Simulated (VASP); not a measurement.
Wanted: the native input for a VASP 6.6.1 run.

```
Task                   : single point
Functional             : revPBE
Potentials or basis    : VASP PAW PBE potentials, release 64 (Hg)
Cutoff                 : 500 eV
k mesh                 : 7 × 7 × 7
Occupations            : fermi-dirac, width 0.1 eV
Spin                   : no spin polarisation
Dipole correction      : no
Further INCAR settings : ALGO = Normal; EDIFF = 1e-06; NBANDS = 12
```

The structure of Hg lies in POSCAR:

```
Hg
1.0
    5.0916294003      0.0000000000      0.0000000000
    0.0000000000      5.0916294003      0.0000000000
    0.0000000000      0.0000000000      5.0916294003
Hg
1
Direct
    0.0000000000      0.0000000000      0.0000000000
```

The input as run:

INCAR

```
SYSTEM = Hg
ALGO = Normal
EDIFF = 1E-6
ENCUT = 500
GGA = RE
GGA_COMPAT = .FALSE.
ISIF = 2
ISMEAR = -1
LASPH = .TRUE.
LCHARG = .FALSE.
LREAL = .FALSE.
LWAVE = .FALSE.
NBANDS = 12
NELM = 120
PREC = Accurate
SIGMA = 0.1
```

KPOINTS

```
k-points
0
G
  7 7 7
  0 0 0
```

Potentials or basis: VASP PAW PBE potentials, release 64 (Hg).

Run with:

```bash
$ cat potpaw_PBE.64/Hg/POTCAR > POTCAR
$ mpirun -np 1 vasp_std > vasp.out
```

It gave:

```json
{
  "Pressure": "0.0 GPa",
  "Band gap on the k mesh": "4.28 eV (least direct gap 4.77 eV)"
}
```

Caveat: the nearest neighbours stand farther apart than a usual bond; the PAW data sets were made with another functional, which shifts forces and pressure a little; spin-orbit coupling is left out, which moves the levels of the heavy elements; an odd mesh through Γ misses points on the zone boundary, where band edges can lie.

It took 17 s on 1 thread of Intel Xeon 8481C, on a shared host, peak memory 0.25 GiB.
